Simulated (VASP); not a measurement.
C: relaxation of cell and atoms with PBE

C:

```xyz
2
Lattice="0.0000 1.7834 1.7834 1.7834 0.0000 1.7834 1.7834 1.7834 0.0000" Properties=species:S:1:pos:R:3 pbc="T T T"
C     1.7834    1.7834    1.7834
C     2.6751    2.6751    2.6751
```

```yaml
Program: VASP 6.6.1
Task: relaxation of cell and atoms
Functional: PBE
Potentials_or_basis: VASP PAW PBE potentials, release 64 (C)
Cutoff: 600 eV
k_mesh: 9 × 9 × 9
Occupations: gaussian, width 0.01 eV
Spin: no spin polarisation
Target_pressure: 2 GPa
Dipole_correction: no
Further_INCAR_settings: ALGO = Normal; EDIFF = 1e-07; IBRION = 2; EDIFFG = -0.03; NSW = 100; ISIF = 3
```

```json
{
  "Pressure after relaxing": "1.8 GPa",
  "Band gap on the k mesh": "4.15 eV (least direct gap 5.59 eV)"
}
```

Final structure:
```
C
1.0
     0.00000    1.78337    1.78337
     1.78337    0.00000    1.78337
     1.78337    1.78337    0.00000
C
2
Direct
  0.50000 0.50000 0.50000
  0.75000 0.75000 0.75000
```

Levels at points of the mesh, in eV from the valence-band top:
| k point | band 1 | band 2 | band 3 | band 4 | band 5 | band 6 | band 7 | band 8 |
| --- | --- | --- | --- | --- | --- | --- | --- | --- |
| (0.00, 0.00, 0.00) | -21.48 | 0.00 | 0.00 | 0.00 | 5.59 | 5.59 | 5.59 | 13.33 |

Wall time 3.5 s on 1 thread of AMD EPYC 7R43 64-Core Processor (Zen 3) (shared host), peak memory 0.08 GiB.

Caveat: the relaxation stopped at its first step, so nothing moved; the cell is relaxed towards a set pressure, so the run minimises the enthalpy, not the energy; an odd mesh through Γ misses points on the zone boundary, where band edges can lie. Expect the measured gap to be larger: semilocal functionals such as PBE lack the derivative discontinuity.
